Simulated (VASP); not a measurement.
Set up this calculation in VASP 6.6.1, as the native input.

| Item | Value |
| --- | --- |
| Task | single point |
| Functional | PBE |
| Potentials or basis | VASP PAW PBE potentials, release 64 (K_sv) |
| Cutoff | 520 eV |
| k mesh | 8 × 8 × 3 |
| Occupations | fermi-dirac, width 0.1 eV |
| Spin | no spin polarisation |
| Dipole correction | no |
| Further INCAR settings | ALGO = Normal; EDIFF = 1e-06; NBANDS = 26 |

The structure of K lies in POSCAR:

```
K
1.0
    3.9765280818      0.0000000000      0.0000000000
   -1.9882640409      3.4437743377      0.0000000000
    0.0000000000      0.0000000000     12.9237162659
K
4
Direct
    0.0000000000      0.0000000000      0.0000000000
    0.0000000000      0.0000000000      0.5000000000
    0.3333333333      0.6666666667      0.2500000000
    0.6666666667      0.3333333333      0.7500000000
```

This isn't the form of K at room conditions, which is bcc.

These files were run (other wordings do the same):

INCAR

```
SYSTEM = K
PREC = Accurate ; ENCUT = 520
EDIFF = 1E-6 ; ISMEAR = -1
SIGMA = 0.1 ; LREAL = .False.
LASPH = .True. ; NELM = 100
ALGO = Normal ; ISIF = 2
LWAVE = .False. ; LCHARG = .False.
GGA = PE ; NBANDS = 26
```

KPOINTS

```
Automatic mesh
0
Gamma
  8 8 3
  0 0 0
```

Potentials or basis: VASP PAW PBE potentials, release 64 (K_sv).

The run is started by

```sh
$ cat potpaw_PBE.64/K_sv/POTCAR > POTCAR
$ mpirun -np 1 vasp_std > vasp.out
```

It gave:

The pressure is 4.8 GPa. The band gap on the k mesh is zero (bands 18 and 19 overlap by 2.63 eV).

Caveat: the cell stands under pressure.

It took 44 s on 1 thread of Intel(R) Xeon(R) 6975P-C (Granite Rapids), on a shared host, peak memory 0.29 GiB.
